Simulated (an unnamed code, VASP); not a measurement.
**Si8HO16 in VASP and in the unnamed code**

```
Si O H
1.0
    -4.98600   -4.98600    0.00000
     4.98600   -4.98600    0.00000
     0.00000    0.00000    6.97700
Si O H
8 16 1
Direct
  0.20231 0.49970 0.00038
  0.00092 0.20150 0.25060
  0.79939 0.49986 0.50042
  0.00098 0.79813 0.75026
  0.70344 0.99978 0.00042
  0.50116 0.70121 0.25005
  0.30020 0.99983 0.50045
  0.50124 0.29839 0.75074
  0.33006 0.56905 0.17775
  0.93175 0.32891 0.42816
  0.67194 0.43086 0.67813
  0.06966 0.67016 0.92774
  0.93177 0.67079 0.57265
  0.67190 0.56882 0.32271
  0.06974 0.32921 0.07302
  0.33008 0.43045 0.82302
  0.83031 0.06882 0.17836
  0.43220 0.82899 0.42754
  0.17208 0.93019 0.67723
  0.57112 0.17094 0.92824
  0.43229 0.17067 0.57319
  0.17203 0.06949 0.32374
  0.57116 0.82858 0.07255
  0.83037 0.93075 0.82253
  0.24847 0.99738 0.00112
```

Alike in both runs: functional LDA; k mesh 1 × 1 × 1; occupations fermi-dirac, width 0.02 eV; collinear spin.

The unnamed code relaxed the structure, and its values are those at the end. VASP's run is a single point on that final structure, the one shown.

```csv
,VASP,unnamed code
version,VASP 6.6.1,unnamed code
potentials or method,"VASP PAW LDA potentials, release 64 (Si, O, H), cutoff 520 eV","scalar-relativistic, plane waves, PAW"
valence electrons in the cell,129,129
```

```tsv
	VASP	unnamed code	unnamed code less VASP
rms of the force components (eV/Å)	0.023	0.021	-0.0021
net moment per atom (μB)	0.04	0.04	0.000
size of the moment on the site where the two differ most (μB)	0.35	0.70	+0.350
```

LDA's correlation is that of Perdew and Zunger in VASP and of Perdew and Wang (1992) in the unnamed code. Site moments also hang on the region over which each program counts them.

Run times:

|  | VASP | unnamed code |
| --- | --- | --- |
| wall time | not given | 12 s |
| run on | 1 core | 1 thread |
| processor | AMD EPYC 7R13 | Arm Neoverse V1 |
| launch command | `mpirun -np 1 vasp_gam > vasp.out` | `dft run input.yaml --threads 1 --pin off --max-ram 3072MiB --backend cpu --events-out ev --progress --plain --runs-dir out` |

Each time is that of a single run on a shared host, so it is rough. The unnamed code's time covers its whole relaxation, of 3 steps. The unnamed code was a development build. These times show the scale of the cost.
